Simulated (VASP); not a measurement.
# ZnS (P6_3mc) in VASP: a series of runs, part 2 of 2

VASP 6.6.1. The steps go on from the part before.

## 4. Single point, PBE

INCAR

```
ALGO = Normal
EDIFF = 1E-6
ENCUT = 500
GGA = PE
GGA_COMPAT = False
ISIF = 2
ISMEAR = 0
LASPH = True
LCHARG = False
LREAL = False
LWAVE = False
NBANDS = 26
NELM = 120
PREC = Accurate
SIGMA = 0.05
```

KPOINTS

```
k-points
0
Gamma
  8 8 4
```

POSCAR

```
ZnS
1.0
    3.8068506044      0.0000000000      0.0000000000
   -1.9034253022      3.2968293318      0.0000000000
    0.0000000000      0.0000000000      6.2475893789
Zn S
2 2
Direct
    0.3333333333      0.6666666667      0.0054009070
    0.6666666667      0.3333333333      0.5054009070
    0.3333333333      0.6666666667      0.3795990930
    0.6666666667      0.3333333333      0.8795990930
```

Potentials or basis: VASP PAW PBE potentials, release 64 (Zn, S).

On the command line:

```bash
$ cat potpaw_PBE.64/Zn/POTCAR potpaw_PBE.64/S/POTCAR > POTCAR
$ mpirun -np 1 vasp_std > vasp.out
```

OUTCAR:

```text
EDIFF = 1E-6
   ENCUT = 500
   GGA = PE
   ISIF = 2
   ISMEAR = 0
   LASPH = True
   LREAL = False
   NELM = 120
   PREC = Accurate

 ion  position               nearest neighbor table
   1  0.333  0.667  0.005-   4 2.33   4 2.33   4 2.33   3 2.34
   2  0.667  0.333  0.505-   3 2.33   3 2.33   3 2.33   4 2.34
   3  0.333  0.667  0.380-   2 2.33   2 2.33   2 2.33   1 2.34
   4  0.667  0.333  0.880-   1 2.33   1 2.33   1 2.33   2 2.34

  LATTYP: Found a hexagonal cell.
 ALAT       =     3.8068506044
 C/A-ratio  =     1.6411438294

  Lattice vectors:

 A1 = (   3.8068506044,   0.0000000000,   0.0000000000)
 A2 = (  -1.9034253022,   3.2968293318,   0.0000000000)
 A3 = (   0.0000000000,   0.0000000000,   6.2475893789)

Analysis of symmetry for initial positions (statically):
=====================================================================
 Subroutine PRICEL returns:
 Original cell was already a primitive cell.

 Routine SETGRP: Setting up the symmetry group for a
 hexagonal supercell.

 Subroutine GETGRP returns: Found 12 space group operations
 (whereof  6 operations were pure point group operations)
 out of a pool of 24 trial point group operations.

The static configuration has the point symmetry C_3v.
 The point group associated with its full space group is C_6v.

Analysis of symmetry for dynamics (positions and initial velocities):
=====================================================================
 Subroutine PRICEL returns:
 Original cell was already a primitive cell.

 Routine SETGRP: Setting up the symmetry group for a
 hexagonal supercell.

 Subroutine GETGRP returns: Found 12 space group operations
 (whereof  6 operations were pure point group operations)
 out of a pool of 24 trial point group operations.

The dynamic configuration has the point symmetry C_3v.
 The point group associated with its full space group is C_6v.

 Subroutine INISYM returns: Found 12 space group operations
 (whereof  6 operations are pure point group operations),
 and found     1 'primitive' translations

----------------------------------------------------------------------------------------

                                     Primitive cell

  volume of cell :      78.4106

  direct lattice vectors                    reciprocal lattice vectors
     3.806850604  0.000000000  0.000000000     0.262684330  0.151660869  0.000000000
    -1.903425302  3.296829332  0.000000000     0.000000000  0.303321737  0.000000000
     0.000000000  0.000000000  6.247589379     0.000000000  0.000000000  0.160061736

  length of vectors
     3.806850604  3.806850604  6.247589379     0.303321737  0.303321737  0.160061736

  position of ions in fractional coordinates (direct lattice)
     0.333333333  0.666666667  0.005400907
     0.666666667  0.333333333  0.505400907
     0.333333333  0.666666667  0.379599093
     0.666666667  0.333333333  0.879599093

  ion indices of the primitive-cell ions
   primitive index   ion index
                 1           1
                 2           2
                 3           3
                 4           4

----------------------------------------------------------------------------------------

 KPOINTS: k-points

Automatic generation of k-mesh.
 Grid dimensions read from file:
 generate k-points for:    8    8    4

 Generating k-lattice:

  Cartesian coordinates                     Fractional coordinates (reciprocal lattice)
     0.032835541  0.018957609  0.000000000     0.125000000 -0.000000000  0.000000000
     0.000000000  0.037915217  0.000000000     0.000000000  0.125000000  0.000000000
     0.000000000  0.000000000  0.040015434     0.000000000  0.000000000  0.250000000

  Length of vectors
     0.037915217  0.037915217  0.040015434

  Shift w.r.t. Gamma in fractional coordinates (k-lattice)
     0.000000000  0.000000000  0.000000000

 Subroutine IBZKPT returns following result:
 ===========================================

 Found     30 irreducible k-points:

 Following reciprocal coordinates:
            Coordinates               Weight
  0.000000  0.000000  0.000000      1.000000
  0.125000  0.000000  0.000000      6.000000
  0.250000  0.000000  0.000000      6.000000
  0.375000  0.000000  0.000000      6.000000
  0.500000  0.000000  0.000000      3.000000
  0.125000  0.125000  0.000000      6.000000
[... 16 lines left out ...]
  0.250000  0.000000  0.500000      6.000000
  0.375000  0.000000  0.500000      6.000000
 [... further k-points ...]
   k-points           NKPTS =     30   k-points in BZ     NKDIM =     30   number of bands    NBANDS=     26
   number of dos      NEDOS =    301   number of ions     NIONS =      4
   total plane-waves  NPLWV =  37632
   dimension x,y,z NGX =    28 NGY =   28 NGZ =   48
   dimension x,y,z NGXF=    56 NGYF=   56 NGZF=   96
   ions per type =               2   2
   NGX,Y,Z   is equivalent  to a cutoff of  12.23, 12.23, 12.77 a.u.
   NGXF,Y,Z  is equivalent  to a cutoff of  24.46, 24.46, 25.55 a.u.
 SYSTEM =  unknown system
   PREC   = accura    normal or accurate (medium, high low for compatibility)
   ISTART =      0    job   : 0-new  1-cont  2-samecut
   ICHARG =      2    charge: 1-file 2-atom 10-const
   ISPIN  =      1    spin polarized calculation?
   LNONCOLLINEAR =      F non collinear calculations
   LSORBIT =      F    spin-orbit coupling
   LASPH  =      T    aspherical Exc in radial PAW
   ENCUT  =  500.0 eV  36.75 Ry    6.06 a.u.   6.94  6.94 11.39*2*pi/ulx,y,z
   NELM   =    120;   NELMIN=  2; NELMDL= -5     # of ELM steps
   EDIFF  = 0.1E-05   stopping-criterion for ELM
   LREAL  =      F    real-space projection
[... 7 lines left out ...]
   TEBEG  =    0.0;   TEEND  =   0.0 temperature during run
   PSTRESS=    0.0 pullay stress
   NELECT =      36.0000    total number of electrons
   NUPDOWN=      -1.0000    fix difference up-down
   EMIN   =  10.00;   EMAX   =-10.00  energy-range for DOS
   EFERMI =   0.00;   METHOD = LEGACY
   ISMEAR =     0;   SIGMA  =   0.05  broadening in eV -4-tet -1-fermi 0-gaus
   EFERMI_NEDOS =   21; number of points for ismear=-14 and -15
   IALGO  =     38    algorithm
   IMIX   =      4    mixing-type and parameters
     AMIX     =   0.40;   BMIX     =  1.00
     AMIX_MAG =   1.60;   BMIX_MAG =  1.00
  volume/ion in A,a.u.               =      19.60       132.29
  Fermi-wavevector in a.u.,A,eV,Ry     =   1.262944  2.386618 21.701665  1.595027
  Thomas-Fermi vector in A             =   2.396326
   LORBIT       =      0    0 simple, 1 ext, 2 COOP (PROOUT), +10 PAW based schemes
   GGA     = PE    functional components
   LHFCALC =     F    Hartree Fock is set to
   AEXX    =    0.0000 exact exchange contribution
   IVDW    =     0    specifies the selected vdW correction
   LEPSILON=     F    determine dielectric tensor
   LRPA    =     F    only Hartree local field effects (RPA)
 non-spin polarized calculation
 Gauss-broadening in eV      SIGMA  =   0.05
  energy-cutoff  :      500.00
  volume of cell :       78.41
 maximum number of plane-waves:      2012
 NGX is ok and might be reduce to    28

 number of electron      35.9999993 magnetization

 Free energy of the ion-electron system (eV)
  ---------------------------------------------------
  ext. energy  EPLUGINS =         0.00000000
  ---------------------------------------------------
  free energy    TOTEN  =       -13.67508438 eV

  energy without entropy =      -13.67508438  energy(sigma->0) =      -13.67508438

 E-fermi :   2.4405     XC(G=0):  -9.6538

 val. band max:        2.1860098198   @ k =   0.0000   0.0000   0.0000
 cond. band min:       4.3972975027   @ k =   0.0000   0.0000   0.0000
 fundamental gap:      2.2112876830
 Fermi energy:         2.4404930312

 k-point     1 :       0.0000    0.0000    0.0000
  band No.  band energies     occupation
      1     -11.0257      2.00000
      2     -10.0843      2.00000
      3      -4.1861      2.00000
      4      -4.1712      2.00000
      5      -4.1712      2.00000
      6      -4.0881      2.00000
[... 18 lines left out ...]
     25       9.8813      0.00000
     26      11.4554      0.00000
[... 644 lines left out ...]
      4      -4.1797      2.00000
      5      -3.9916      2.00000
      6      -3.9916      2.00000
[... 18 lines left out ...]
     25      11.0296      0.00000
     26      11.0296      0.00000

 [... further k-points ...]

------------------------ aborting loop because EDIFF is reached ----------------------------------------

  FORCE on cell =-STRESS in cart. coord.  units (eV):
  Direction    XX          YY          ZZ          XY          YZ          ZX
  --------------------------------------------------------------------------------------
  -------------------------------------------------------------------------------------
  Total        1.1289312      1.1289312      1.1303876      0.0000000      0.0000000      0.0000000
  in kB       23.0676455     23.0676455     23.0974055      0.0000000      0.0000000      0.0000000
  external PRESSURE =      23.0775655 kB  Pullay stress =       0.0000000 kB

 VOLUME and BASIS-vectors are now :
 -----------------------------------------------------------------------------
  energy-cutoff  :      500.00
  volume of cell :       78.41
      direct lattice vectors                 reciprocal lattice vectors
     3.806850604  0.000000000  0.000000000     0.262684330  0.151660869  0.000000000
    -1.903425302  3.296829332  0.000000000     0.000000000  0.303321737  0.000000000
     0.000000000  0.000000000  6.247589379     0.000000000  0.000000000  0.160061736

 POSITION                                       TOTAL-FORCE (eV/Angst)
 -----------------------------------------------------------------------------------
     -0.00000      2.19789      0.03374        -0.000000      0.000000      0.000341
      1.90343      1.09894      3.15754         0.000000     -0.000000      0.000341
     -0.00000      2.19789      2.37158         0.000000      0.000000     -0.000341
      1.90343      1.09894      5.49537        -0.000000     -0.000000     -0.000341
 -----------------------------------------------------------------------------------
    total drift:                               -0.000000     -0.000000     -0.000438

  FREE ENERGIE OF THE ION-ELECTRON SYSTEM (eV)
  ---------------------------------------------------
  free  energy   TOTEN  =       -13.6750843849 eV

  energy  without entropy=      -13.6750843849  energy(sigma->0) =      -13.67508438
```

OSZICAR:

```text
N       E                     dE             d eps       ncg     rms          rms(c)
DAV:   1     0.240850508124E+03    0.24085E+03   -0.16671E+04  1560   0.163E+03
DAV:   2     0.951871473076E+01   -0.23133E+03   -0.22145E+03  1608   0.344E+02
DAV:   3    -0.139460476721E+02   -0.23465E+02   -0.23246E+02  1808   0.110E+02
DAV:   4    -0.145221037562E+02   -0.57606E+00   -0.57468E+00  1856   0.173E+01
DAV:   5    -0.145309534674E+02   -0.88497E-02   -0.88467E-02  1874   0.211E+00    0.987E+00
DAV:   6    -0.136849989814E+02    0.84595E+00   -0.16342E+00  2350   0.370E+01    0.758E+00
DAV:   7    -0.136810020819E+02    0.39969E-02   -0.12454E+00  1662   0.652E+00    0.345E+00
DAV:   8    -0.136742596289E+02    0.67425E-02   -0.35132E-02  1914   0.177E+00    0.977E-01
DAV:   9    -0.136747240644E+02   -0.46444E-03   -0.93182E-03  2106   0.131E+00    0.231E-01
DAV:  10    -0.136748652046E+02   -0.14114E-03   -0.58810E-04  1814   0.330E-01    0.954E-02
DAV:  11    -0.136750817130E+02   -0.21651E-03   -0.33801E-04  1614   0.121E-01    0.557E-02
DAV:  12    -0.136750811174E+02    0.59562E-06   -0.13927E-05  1872   0.405E-02    0.101E-02
DAV:  13    -0.136750843117E+02   -0.31943E-05   -0.51231E-06  1620   0.173E-02    0.241E-03
DAV:  14    -0.136750843849E+02   -0.73226E-07   -0.57147E-07  1256   0.154E-02
   1 F= -.13675084E+02 E0= -.13675084E+02  d E =-.123852E-14
```

Wall time 88 s (1 thread of Intel Xeon 8259CL, shared host); peak memory 0.21 GiB.

What came out:

```yaml
Free_energy: -13.6751 eV
Pressure: 2.3 GPa
Band_gap_on_the_k_mesh: 2.21 eV
```

## 5. Single point, RPBE (20.11 Å³/atom)

This run uses another cell than the first one, of 20.11 Å³/atom.

INCAR

```
SYSTEM = ZnS
PREC = Accurate
ENCUT = 500
EDIFF = 1E-6
ISMEAR = 0
SIGMA = 0.05
LREAL = .FALSE.
LASPH = .TRUE.
NELM = 120
ALGO = Normal
ISIF = 2
LWAVE = .FALSE.
LCHARG = .FALSE.
GGA = RP
NBANDS = 26
GGA_COMPAT = .FALSE.
```

KPOINTS

```
regular mesh
0
G
  8 8 4
  0 0 0
```

POSCAR

```
ZnS
1.0
    3.8419523249      0.0000000000      0.0000000000
   -1.9209761625      3.3272283135      0.0000000000
    0.0000000000      0.0000000000      6.2941843206
Zn S
2 2
Direct
    0.3333333333      0.6666666667      0.0051735682
    0.6666666667      0.3333333333      0.5051735682
    0.3333333333      0.6666666667      0.3798264318
    0.6666666667      0.3333333333      0.8798264318
```

Potentials or basis: VASP PAW PBE potentials, release 64 (Zn, S).

On the command line:

```bash
$ cat potpaw_PBE.64/Zn/POTCAR potpaw_PBE.64/S/POTCAR > POTCAR
$ mpirun -np 1 vasp_std > vasp.out
```

OUTCAR:

```text
SYSTEM = ZnS
   PREC = Accurate
   ENCUT = 500
   EDIFF = 1E-6
   ISMEAR = 0
   LREAL = .FALSE.
   LASPH = .TRUE.
   NELM = 120
   ISIF = 2
   GGA = RP

 ion  position               nearest neighbor table
   1  0.333  0.667  0.005-   4 2.35   4 2.35   4 2.35   3 2.36
   2  0.667  0.333  0.505-   3 2.35   3 2.35   3 2.35   4 2.36
   3  0.333  0.667  0.380-   2 2.35   2 2.35   2 2.35   1 2.36
   4  0.667  0.333  0.880-   1 2.35   1 2.35   1 2.35   2 2.36

  LATTYP: Found a hexagonal cell.
 ALAT       =     3.8419523249
 C/A-ratio  =     1.6382775704
[... 896 lines left out ...]
  Direction    XX          YY          ZZ          XY          YZ          ZX
  --------------------------------------------------------------------------------------
  -------------------------------------------------------------------------------------
  Total        1.4284714      1.4284714      1.4652071     -0.0000000      0.0000000      0.0000000
  in kB       28.4451422     28.4451422     29.1766601     -0.0000000      0.0000000      0.0000000
  external PRESSURE =      28.6889815 kB  Pullay stress =       0.0000000 kB

 VOLUME and BASIS-vectors are now :
 -----------------------------------------------------------------------------
  energy-cutoff  :      500.00
  volume of cell :       80.46
      direct lattice vectors                 reciprocal lattice vectors
     3.841952325  0.000000000  0.000000000     0.260284333  0.150275230  0.000000000
    -1.920976162  3.327228314  0.000000000     0.000000000  0.300550460  0.000000000
     0.000000000  0.000000000  6.294184321     0.000000000  0.000000000  0.158876822

 POSITION                                       TOTAL-FORCE (eV/Angst)
 -----------------------------------------------------------------------------------
     -0.00000      2.21815      0.03256        -0.000000      0.000000      0.000590
      1.92098      1.10908      3.17966         0.000000     -0.000000      0.000590
     -0.00000      2.21815      2.39070         0.000000     -0.000000     -0.000590
      1.92098      1.10908      5.53779        -0.000000      0.000000     -0.000590
 -----------------------------------------------------------------------------------
    total drift:                               -0.000000     -0.000000      0.000459

  FREE ENERGIE OF THE ION-ELECTRON SYSTEM (eV)
  ---------------------------------------------------
  free  energy   TOTEN  =       -12.3704478029 eV

  energy  without entropy=      -12.3704478029  energy(sigma->0) =      -12.37044780
```

Run time: 89 s. Hardware: 1 thread of Intel Xeon 8259CL, shared host; peak memory 0.21 GiB.

Results:

```
Free energy            : -12.3704 eV
Pressure               : 2.9 GPa
Band gap on the k mesh : 2.27 eV
```

Caveat: the PAW data sets were made with another functional, which shifts forces and pressure a little.

## 6. Summary

| level | cell | gap on the mesh (eV) | pressure (GPa) |
| --- | --- | --- | --- |
| PBEsol | a = 3.807, b = 3.807, c = 6.248 Å, angles 90.0, 90.0, 120.0°, 4 atoms, atomic positions A | 2.07 | -1.3 |
| PBE | a = 3.807, b = 3.807, c = 6.248 Å, angles 90.0, 90.0, 120.0°, 4 atoms, atomic positions A | 2.21 | 2.3 |
| RPBE | a = 3.842, b = 3.842, c = 6.294 Å, angles 90.0, 90.0, 120.0°, 4 atoms, atomic positions B | 2.27 | 2.9 |

Alike in all rows: task single point; potentials or basis VASP PAW PBE potentials, release 64 (Zn, S); no spin polarisation; k mesh 8 × 8 × 4; cutoff (eV) 500; smearing gaussian 0.05 eV.

Caveats: the PAW data sets were made with another functional, which shifts forces and pressure a little (at least some runs).

Absolute energies hang on the potentials; compare differences alone.
